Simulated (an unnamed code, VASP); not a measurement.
# One calculation of Al7C, two programs

```
CELL_PARAMETERS angstrom
0.00000 3.95197 3.95197
3.95197 0.00000 3.95197
3.95197 3.95197 0.00000
ATOMIC_POSITIONS crystal
Al 0.22337 0.77663 0.77663
Al 0.77663 0.22337 0.22337
Al 0.77663 0.22337 0.77663
Al 0.22337 0.77663 0.22337
Al 0.77663 0.77663 0.22337
Al 0.22337 0.22337 0.77663
Al 0.50000 0.50000 0.50000
C 0.00000 0.00000 0.00000
```

Alike in both runs: task relaxation of cell and atoms; functional PBE; k mesh 4 × 4 × 4; occupations gaussian, width 0.1 eV; no spin polarisation.

|  | VASP | unnamed code |
| --- | --- | --- |
| version | VASP 6.6.1 | unnamed code |
| potentials or method | VASP PAW PBE potentials, release 64 (Al, C), cutoff 600 eV | scalar-relativistic, plane waves, PAW |
| valence electrons in the cell | 25 | 25 |

The unnamed code gave:

| Property | Result |
| --- | --- |
| gap on the k mesh at the Fermi level, each at its own relaxed structure (eV) | none |
| relaxed volume (Å³/atom) | 24.85 |
| relaxed cell length with the largest relative difference (Å) | 6.551 |

Q: Which values does VASP return?

A: gap on the k mesh at the Fermi level, each at its own relaxed structure (eV): none; relaxed volume (Å³/atom): 24.89; relaxed cell length with the largest relative difference (Å): 6.555.

A gap of «none» marks a metal or a gap that the smearing closes.

Noted on VASP's run: the volume moved by over 15 %.

Run times:

- unnamed code: 12 s of wall time on 1 thread of an Arm Neoverse V2, started by `dft run input.yaml --threads 1 --pin off --max-ram 2048MiB --backend cpu --events-out ev --progress --plain --runs-dir out`.

Each run was timed once on a host shared with other jobs, which can slow it. The unnamed code's time covers its whole relaxation, of 8 steps. The unnamed code was a development build. These times show the scale of the cost.
